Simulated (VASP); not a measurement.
**Sr: single point with PBE**

Sr:

```
Sr
1.0
    -2.34966    2.34966    2.34966
     2.34966   -2.34966    2.34966
     2.34966    2.34966   -2.34966
Sr
1
Direct
  0.00000 0.00000 0.00000
```

This isn't the form of Sr at room conditions, which is fcc.

- Program: VASP 6.6.1
- Task: single point
- Functional: PBE
- Potentials or basis: VASP PAW PBE potentials, release 64 (Sr_sv)
- Cutoff: 520 eV
- k mesh: 32 × 32 × 32
- Occupations: fermi-dirac, width 0.0612256 eV
- Spin: no spin polarisation
- Dipole correction: no
- Further INCAR settings: ALGO = Normal; EDIFF = 1e-06; NBANDS = 11

```
Pressure               : 0.5 GPa
Band gap on the k mesh : zero (bands 5 and 6 overlap by 0.58 eV)
```

Levels at points of the mesh, in eV from the Fermi level:
```csv
k point,band 2,band 3,band 4,band 5,band 6,band 7,band 8,band 9
"(0.00, 0.00, 0.00)",-18.36,-18.36,-18.36,-3.72,2.46,2.46,2.46,3.85
"(0.50, 0.00, 0.00)",-18.61,-18.44,-18.36,-1.03,0.32,1.23,3.69,4.38
"(0.50, 0.50, 0.50)",-18.54,-18.54,-18.54,-0.20,-0.20,3.87,3.87,3.87
```

Wall time 6.2 min on 1 thread of Intel(R) Xeon(R) Platinum 8259CL CPU @ 2.50GHz (Skylake/Cascade Lake), on a shared host, peak memory 0.59 GiB.
